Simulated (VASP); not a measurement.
A run of VASP 6.6.1:

The input INCAR:

```
PREC = Accurate
ENCUT = 600
EDIFF = 1E-6
ISMEAR = 0
SIGMA = 0.02
LREAL = False
LASPH = True
NELM = 120
ALGO = Normal
ISIF = 2
LWAVE = False
LCHARG = False
GGA = PE
IVDW = 12
NBANDS = 16
GGA_COMPAT = False
```

The input KPOINTS:

```
Automatic mesh
0
Gamma
  18 18 6
```

File POSCAR:

```
BN
1.0
    2.4749463746      0.0000000000      0.0000000000
   -1.2374731873      2.1433664334      0.0000000000
    0.0000000000      0.0000000000      5.3420683878
B N
2 2
Direct
    0.3333333333      0.6666666667      0.2500000000
    0.6666666667      0.3333333333      0.7500000000
    0.3333333333      0.6666666667      0.7500000000
    0.6666666667      0.3333333333      0.2500000000
```

Potentials or basis: VASP PAW PBE potentials, release 64 (B, N).

Command:

```bash
$ cat potpaw_PBE.64/B/POTCAR potpaw_PBE.64/N/POTCAR > POTCAR
$ mpirun -np 1 vasp_std > vasp.out
```

Hardware: 1 thread of Intel Xeon 8481C (shared host).

Question: How long does it take, and how much memory?

Answer: Wall time 58 s on 1 thread of Intel Xeon 8481C, with other jobs on the host, peak memory 0.21 GiB. Counts: scf iterations 13, k points 148.
